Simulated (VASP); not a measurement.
Input of a VASP 6.6.1 run:

INCAR

```
SYSTEM = Ga15N15F
  PREC = Accurate
  ENCUT = 520
  EDIFF = 1E-6
  ISMEAR = 0
  SIGMA = 0.01
  LREAL = Auto
  LASPH = .True.
  NELM = 150
  ALGO = Normal
  ISIF = 2
  LWAVE = .False.
  LCHARG = .False.
  ISPIN = 2
  MAGMOM = 0 0 0 0 0 0 0 0 0 0 0 0 0 0 0 0.01 0.02 0.05 0 0 0.01 0 0 0.43 0.02 0.05 0.58 0.41 0.02 0.05 0
  LORBIT = 11
  NUPDOWN = 2.0
  GGA = PE
  NELECT = 276.0
  NBANDS = 164
```

KPOINTS

```
Automatic mesh
0
Gamma
  1 1 1
  0.25 0.25 0.25
```

The input POSCAR:

```
Ga15N15F
1.0
    6.4372426888      0.0000000007      0.0000000000
   -3.2186213488      5.5748157007      0.0000000000
    0.0000000000      0.0000000000     10.4870679900
Ga F N
15 1 15
Direct
    0.3378014054      0.1676935314      0.2310119622
    0.1470800874      0.3455660886      0.5050099903
    0.3347276082      0.1671535209      0.7489555407
    0.1661819333      0.3367631334      0.9983283040
    0.3368414638      0.6670593273      0.2478478748
    0.1495946397      0.8076480744      0.5049131197
    0.3371361286      0.6679802115      0.7523748115
    0.1669202219      0.8349984620      0.9985015628
    0.8333994316      0.1639012991      0.2499575425
    0.8367080205      0.1636903577      0.7500158576
    0.6702861767      0.3386253289      0.9978138913
    0.8343076581      0.6693580264      0.2503086547
    0.6590005022      0.8308531693      0.5045113906
    0.8377988694      0.6732506754      0.7503537353
    0.6656756659      0.8357504125      0.9995464066
    0.3219587351      0.1636095552      0.4342383521
    0.1681972419      0.3336964015      0.1886696251
    0.3343570001      0.1697529822      0.9391749676
    0.1698151485      0.3344948446      0.6880449601
    0.3324501586      0.6668812588      0.4376394430
    0.1685756573      0.8324265849      0.1888325320
    0.3330403498      0.6685480712      0.9387289370
    0.1707753110      0.8359502462      0.6885754071
    0.8413781732      0.1486447028      0.4341099994
    0.6728952170      0.3370700285      0.1895533220
    0.8340391156      0.1686854624      0.9390146243
    0.6720103359      0.3362234759      0.7080996743
    0.8460864777      0.7023403914      0.4331510318
    0.6666819121      0.8333861144      0.1865925434
    0.8354582544      0.6718229214      0.9389325607
    0.6668694456      0.8332228423      0.6903751476
```

Potentials or basis: VASP PAW PBE potentials, release 64 (Ga_d, F, N).

Launch:

```console
$ cat potpaw_PBE.64/Ga_d/POTCAR potpaw_PBE.64/F/POTCAR potpaw_PBE.64/N/POTCAR > POTCAR
$ mpirun -np 1 vasp_std > vasp.out
```

**Question.** What does it give for the largest force?

**Answer.** 0.207 eV/Å.

Forces on the atoms (eV/Å):
```
Ga  -0.051  0.033 -0.036
Ga  -0.090 -0.078 -0.064
Ga  -0.091  0.038  0.029
Ga   0.060 -0.012  0.042
Ga  -0.026  0.021 -0.019
Ga   0.008 -0.088 -0.037
Ga  -0.029  0.023  0.015
Ga   0.089 -0.028  0.021
Ga  -0.006 -0.001  0.112
Ga   0.008 -0.022  0.010
Ga   0.050 -0.029  0.030
Ga  -0.084  0.070  0.018
Ga   0.101  0.064 -0.091
Ga  -0.089  0.063 -0.039
Ga   0.039 -0.042  0.045
F    0.045 -0.004  0.043
N   -0.023  0.054 -0.010
N    0.001 -0.014 -0.023
N    0.038  0.006  0.034
N   -0.059  0.060  0.022
N    0.014  0.032 -0.045
N   -0.010  0.010 -0.023
N    0.021 -0.009 -0.076
N    0.166 -0.119 -0.034
N   -0.030 -0.058 -0.015
N    0.021  0.011 -0.044
N    0.006 -0.005  0.065
N   -0.063  0.094  0.054
N   -0.005 -0.030 -0.035
N   -0.020 -0.040 -0.011
N    0.009  0.000  0.064
```

Caveat: the k points lie up to 0.56 Å⁻¹ apart; the cell carries a net charge on a neutralising background, which shifts energy and pressure; the total moment is fixed, so each spin has its own Fermi level and the state may be an excited one.

The PBE single point behind this (31 atoms in its input) took 17 min of wall time on one MPI rank of Intel Xeon 6975P-C (Granite Rapids). The host was shared, so the time is rough.
